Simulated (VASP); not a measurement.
# C (Fd-3m) in VASP: vibrations by perturbation theory with LDA

Aim: the vibrations by perturbation theory of C with LDA.

Everything below comes from runs of VASP 6.6.1. Logs are shortened: lines on timing, memory, paths and dates and some standing lists are left out, and cuts for length are marked.

### Step 1. The cell of the first run

The structure is cubic, space group Fd-3m (No. 227). Conventional cell: a = 3.567 Å, b = 3.567 Å, c = 3.567 Å, α = 90.00°, β = 90.00°, γ = 90.00°. C (site symmetry -43m) has 4 C at 1.54 Å within 2.1 Å.

### Step 2. Vibrations by perturbation theory, LDA

Contents of INCAR:

```
  PREC = Accurate
  ENCUT = 600
  EDIFF = 1E-8
  ISMEAR = 0
  SIGMA = 0.01
  LREAL = False
  LASPH = True
  NELM = 120
  ALGO = Normal
  ISIF = 2
  LWAVE = False
  LCHARG = False
  GGA = CA
  IBRION = 8
  NSW = 1
  GGA_COMPAT = False
```

Contents of KPOINTS:

```
Automatic mesh
0
Gamma
  10 10 10
```

Contents of POSCAR:

```
C
1.0
    0.0000000000      1.7833700000      1.7833700000
    1.7833700000      0.0000000000      1.7833700000
    1.7833700000      1.7833700000      0.0000000000
C
2
Direct
    0.0000000000      0.0000000000      0.0000000000
    0.2500000000      0.2500000000      0.2500000000
```

Potentials or basis: VASP PAW LDA potentials, release 64 (C).

Run with:

```
cat potpaw_LDA.64/C/POTCAR > POTCAR
mpirun -np 1 vasp_std > vasp.out
```

OUTCAR:

```text
PREC = Accurate
   ENCUT = 600
   EDIFF = 1E-8
   ISMEAR = 0
   LREAL = False
   LASPH = True
   NELM = 120
   ISIF = 2
   GGA = CA
   IBRION = 8
   NSW = 1

 ion  position               nearest neighbor table
   1  0.000  0.000  0.000-   2 1.54   2 1.54   2 1.54   2 1.54
   2  0.250  0.250  0.250-   1 1.54   1 1.54   1 1.54   1 1.54

  LATTYP: Found a face centered cubic cell.
 ALAT       =     3.5667400000

  Lattice vectors:

 A1 = (   0.0000000000,   1.7833700000,   1.7833700000)
 A2 = (   1.7833700000,   0.0000000000,   1.7833700000)
 A3 = (   1.7833700000,   1.7833700000,   0.0000000000)

Analysis of symmetry for initial positions (statically):
=====================================================================
 Subroutine PRICEL returns:
 Original cell was already a primitive cell.

 Routine SETGRP: Setting up the symmetry group for a
 face centered cubic supercell.

 Subroutine GETGRP returns: Found 48 space group operations
 (whereof 24 operations were pure point group operations)
 out of a pool of 48 trial point group operations.

The static configuration has the point symmetry T_d .
 The point group associated with its full space group is O_h .

Analysis of symmetry for dynamics (positions and initial velocities):
=====================================================================
 Subroutine PRICEL returns:
 Original cell was already a primitive cell.

 Routine SETGRP: Setting up the symmetry group for a
 face centered cubic supercell.

 Subroutine GETGRP returns: Found 48 space group operations
 (whereof 24 operations were pure point group operations)
 out of a pool of 48 trial point group operations.

The dynamic configuration has the point symmetry T_d .
 The point group associated with its full space group is O_h .

 Subroutine INISYM returns: Found 48 space group operations
 (whereof 24 operations are pure point group operations),
 and found     1 'primitive' translations

----------------------------------------------------------------------------------------

                                     Primitive cell

  volume of cell :      11.3437

  direct lattice vectors                    reciprocal lattice vectors
     0.000000000  1.783370000  1.783370000    -0.280368067  0.280368067  0.280368067
     1.783370000  0.000000000  1.783370000     0.280368067 -0.280368067  0.280368067
     1.783370000  1.783370000  0.000000000     0.280368067  0.280368067 -0.280368067

  length of vectors
     2.522066041  2.522066041  2.522066041     0.485611737  0.485611737  0.485611737

  position of ions in fractional coordinates (direct lattice)
     0.000000000  0.000000000  0.000000000
     0.250000000  0.250000000  0.250000000

  ion indices of the primitive-cell ions
   primitive index   ion index
                 1           1
                 2           2

----------------------------------------------------------------------------------------

 KPOINTS: Automatic mesh

Automatic generation of k-mesh.
 Grid dimensions read from file:
 generate k-points for:   10   10   10

 Generating k-lattice:

  Cartesian coordinates                     Fractional coordinates (reciprocal lattice)
    -0.028036807  0.028036807  0.028036807     0.100000000  0.000000000  0.000000000
     0.028036807 -0.028036807  0.028036807     0.000000000  0.100000000  0.000000000
     0.028036807  0.028036807 -0.028036807     0.000000000  0.000000000  0.100000000

  Length of vectors
     0.048561174  0.048561174  0.048561174

  Shift w.r.t. Gamma in fractional coordinates (k-lattice)
     0.000000000  0.000000000  0.000000000

 Subroutine IBZKPT returns following result:
 ===========================================

 Found     47 irreducible k-points:

 Following reciprocal coordinates:
            Coordinates               Weight
  0.000000  0.000000  0.000000      1.000000
  0.100000  0.000000  0.000000      8.000000
  0.200000  0.000000  0.000000      8.000000
  0.300000  0.000000  0.000000      8.000000
  0.400000  0.000000  0.000000      8.000000
  0.500000  0.000000  0.000000      4.000000
[... 16 lines left out ...]
  0.300000  0.300000  0.000000      6.000000
  0.400000  0.300000  0.000000     24.000000
 [... further k-points ...]
   k-points           NKPTS =     47   k-points in BZ     NKDIM =     47   number of bands    NBANDS=      8
   number of dos      NEDOS =    301   number of ions     NIONS =      2
   total plane-waves  NPLWV =   8000
   dimension x,y,z NGX =    20 NGY =   20 NGZ =   20
   dimension x,y,z NGXF=    40 NGYF=   40 NGZF=   40
   ions per type =               2
   NGX,Y,Z   is equivalent  to a cutoff of  13.18, 13.18, 13.18 a.u.
   NGXF,Y,Z  is equivalent  to a cutoff of  26.37, 26.37, 26.37 a.u.
 SYSTEM =  unknown system
   PREC   = accura    normal or accurate (medium, high low for compatibility)
   ISTART =      0    job   : 0-new  1-cont  2-samecut
   ICHARG =      2    charge: 1-file 2-atom 10-const
   ISPIN  =      1    spin polarized calculation?
   LNONCOLLINEAR =      F non collinear calculations
   LSORBIT =      F    spin-orbit coupling
   LASPH  =      T    aspherical Exc in radial PAW
   ENCUT  =  600.0 eV  44.10 Ry    6.64 a.u.   5.04  5.04  5.04*2*pi/ulx,y,z
   NELM   =    120;   NELMIN=  2; NELMDL= -5     # of ELM steps
   EDIFF  = 0.1E-07   stopping-criterion for ELM
   LREAL  =      F    real-space projection
   EDIFFG = 0.1E-06   stopping-criterion for IOM
   NSW    =      1    number of steps for IOM
   IBRION =      8    ionic relax: 0-MD 1-quasi-New 2-CG
   NFREE  =      0    steps in history (QN), initial steepest desc. (CG)
   ISIF   =      2    stress and relaxation
   ISYM   =      2    0-nonsym 1-usesym 2-fastsym
   POTIM  = 0.5000    time-step for ionic-motion
   TEBEG  =    0.0;   TEEND  =   0.0 temperature during run
   PSTRESS=    0.0 pullay stress
   NELECT =       8.0000    total number of electrons
   NUPDOWN=      -1.0000    fix difference up-down
   EMIN   =  10.00;   EMAX   =-10.00  energy-range for DOS
   EFERMI =   0.00;   METHOD = LEGACY
   ISMEAR =     0;   SIGMA  =   0.01  broadening in eV -4-tet -1-fermi 0-gaus
   EFERMI_NEDOS =   21; number of points for ismear=-14 and -15
   IALGO  =     38    algorithm
   IMIX   =      4    mixing-type and parameters
     AMIX     =   0.40;   BMIX     =  1.00
     AMIX_MAG =   1.60;   BMIX_MAG =  1.00
  volume/ion in A,a.u.               =       5.67        38.28
  Fermi-wavevector in a.u.,A,eV,Ry     =   1.457203  2.753714 28.891161  2.123440
  Thomas-Fermi vector in A             =   2.574032
   LORBIT       =      0    0 simple, 1 ext, 2 COOP (PROOUT), +10 PAW based schemes
   GGA     = CA    functional components
   LHFCALC =     F    Hartree Fock is set to
   AEXX    =    0.0000 exact exchange contribution
   IVDW    =     0    specifies the selected vdW correction
   LEPSILON=     F    determine dielectric tensor
   LRPA    =     F    only Hartree local field effects (RPA)
 non-spin polarized calculation
 Gauss-broadening in eV      SIGMA  =   0.01
  energy-cutoff  :      600.00
  volume of cell :       11.34
 maximum number of plane-waves:       388
   NGX =  9   NGY =  9   NGZ =  9

--------------------------------------- Ionic step        1  -------------------------------------------

 number of electron       7.9999999 magnetization

 Free energy of the ion-electron system (eV)
  ---------------------------------------------------
  ext. energy  EPLUGINS =         0.00000000
  ---------------------------------------------------
  free energy    TOTEN  =       -20.24143959 eV

  energy without entropy =      -20.24143959  energy(sigma->0) =      -20.24143959

 E-fermi :   9.8802     XC(G=0): -13.4996

 val. band max:        9.7219987061   @ k =   0.0000   0.0000   0.0000
 cond. band min:      13.8560163556   @ k =   0.4000   0.4000   0.0000
 fundamental gap:      4.1340176495
 Fermi energy:         9.8802454191

 k-point     1 :       0.0000    0.0000    0.0000
  band No.  band energies     occupation
      1     -11.5958      2.00000
      2       9.7220      2.00000
      3       9.7220      2.00000
      4       9.7220      2.00000
      5      15.2648      0.00000
      6      15.2648      0.00000
      7      15.2648      0.00000
      8      23.2779      0.00000
[... 243 lines left out ...]
 k-point    24 :       0.4000    0.3000    0.0000
  band No.  band energies     occupation
      1      -7.0082      2.00000
      2       1.8064      2.00000
      3       3.7489      2.00000
      4       4.3718      2.00000
      5      14.4773      0.00000
      6      17.6553      0.00000
      7      23.6679      0.00000
      8      23.7456      0.00000

 [... further k-points ...]

------------------------ aborting loop because EDIFF is reached ----------------------------------------

  FORCE on cell =-STRESS in cart. coord.  units (eV):
  Direction    XX          YY          ZZ          XY          YZ          ZX
  --------------------------------------------------------------------------------------
  -------------------------------------------------------------------------------------
  Total       -0.8756600     -0.8756600     -0.8756600     -0.0000000      0.0000000      0.0000000
  in kB     -123.6777957   -123.6777957   -123.6777957     -0.0000000      0.0000000      0.0000000
  external PRESSURE =    -123.6777957 kB  Pullay stress =       0.0000000 kB

 VOLUME and BASIS-vectors are now :
 -----------------------------------------------------------------------------
  energy-cutoff  :      600.00
  volume of cell :       11.34
      direct lattice vectors                 reciprocal lattice vectors
     0.000000000  1.783370000  1.783370000    -0.280368067  0.280368067  0.280368067
     1.783370000  0.000000000  1.783370000     0.280368067 -0.280368067  0.280368067
     1.783370000  1.783370000  0.000000000     0.280368067  0.280368067 -0.280368067

 POSITION                                       TOTAL-FORCE (eV/Angst)
 -----------------------------------------------------------------------------------
      0.00000      0.00000      0.00000        -0.000000     -0.000000      0.000000
      0.89168      0.89168      0.89168         0.000000      0.000000     -0.000000
 -----------------------------------------------------------------------------------
    total drift:                                0.000000      0.000000      0.000000

  FREE ENERGIE OF THE ION-ELECTRON SYSTEM (eV)
  ---------------------------------------------------
  free  energy   TOTEN  =       -20.2414395892 eV

  energy  without entropy=      -20.2414395892  energy(sigma->0) =      -20.24143959

[... ionic steps 2 to 3 ...]

--------------------------------------- Ionic step        4  -------------------------------------------

 Free energy of the ion-electron system (eV)
  ---------------------------------------------------
  ---------------------------------------------------
  free energy    TOTEN  =        -0.11078865 eV

  energy without entropy =       -0.11078865

------------------------ aborting loop because EDIFF is reached ----------------------------------------

 INTERNAL STRAIN TENSOR  FOR ION    1  DIRECTION 1   (eV/Angst):
 -----------------------------------------------------------------------------
     0.00738  0.00000  0.00000
     0.00000 -0.00310  2.56200
     0.00000  2.56200 -0.00310

 INTERNAL STRAIN TENSOR FOR ION    2 for displacements in x,y,z  (eV/Angst):
          X           Y           Z          XY          YZ          ZX
  --------------------------------------------------------------------------------
  x     0.00000     0.00000     0.00000     0.00000    -2.56200     0.00000
  y     0.00000     0.00000     0.00000     0.00000     0.00000    -2.56200
  z     0.00000     0.00000     0.00000    -2.56200     0.00000     0.00000

 SECOND DERIVATIVES (NOT SYMMETRIZED)
 ------------------------------------
               1X          1Y          1Z          2X          2Y          2Z
  1X   -36.620422    0.000000    0.000000   36.620422    0.000000    0.000000
  1Y     0.000000  -36.620422    0.000000    0.000000   36.620422    0.000000
  1Z     0.000000    0.000000  -36.620422    0.000000    0.000000   36.620422
  2X    36.620422    0.000000    0.000000  -36.620422    0.000000    0.000000
  2Y     0.000000   36.620422    0.000000    0.000000  -36.620422    0.000000
  2Z     0.000000    0.000000   36.620422    0.000000    0.000000  -36.620422

 Eigenvectors and eigenvalues of the dynamical matrix
 ----------------------------------------------------

   1 f  =   38.604489 THz   242.559160 2PiTHz 1287.707152 cm-1   159.655267 meV
             X         Y         Z           dx          dy          dz
      0.000000  0.000000  0.000000     0.146076    0.689994    0.050697
      0.891685  0.891685  0.891685    -0.146076   -0.689994   -0.050697
[... 16 lines left out ...]
   5 f  =    0.000000 THz     0.000001 2PiTHz    0.000004 cm-1     0.000001 meV
             X         Y         Z           dx          dy          dz
      0.000000  0.000000  0.000000     0.146848   -0.640358    0.261490
      0.891685  0.891685  0.891685     0.146848   -0.640358    0.261490

   6 f/i=    0.000001 THz     0.000003 2PiTHz    0.000017 cm-1     0.000002 meV
             X         Y         Z           dx          dy          dz
      0.000000  0.000000  0.000000    -0.036066    0.259866    0.656635
      0.891685  0.891685  0.891685    -0.036066    0.259866    0.656635

--------------------------------------------------------------------------------------------------------

 ELASTIC MODULI CONTR FROM IONIC RELAXATION (kBar)
 Direction    XX          YY          ZZ          XY          YZ          ZX
 --------------------------------------------------------------------------------
 XX          -0.0000     -0.0000     -0.0000      0.0000      0.0000      0.0000
 YY          -0.0000     -0.0000     -0.0000      0.0000      0.0000      0.0000
 ZZ          -0.0000     -0.0000     -0.0000      0.0000      0.0000      0.0000
 XY           0.0000      0.0000      0.0000    -25.3159      0.0000      0.0000
 YZ           0.0000      0.0000      0.0000      0.0000    -25.3159      0.0000
 ZX           0.0000      0.0000      0.0000      0.0000      0.0000    -25.3159
 --------------------------------------------------------------------------------
```

It took 25 s on 1 thread of Intel Xeon 8481C, shared host; peak memory 0.14 GiB.

What came out:

- Highest phonon frequency at Γ: 1288 cm⁻¹

Phonon frequencies in cm⁻¹ (negative: imaginary):
```
              q point           frequencies
(0.000, 0.000, 0.000)  0 0 0 1288 1288 1288
```

Caveat: the cell stands under pressure or tension, which shifts response properties.
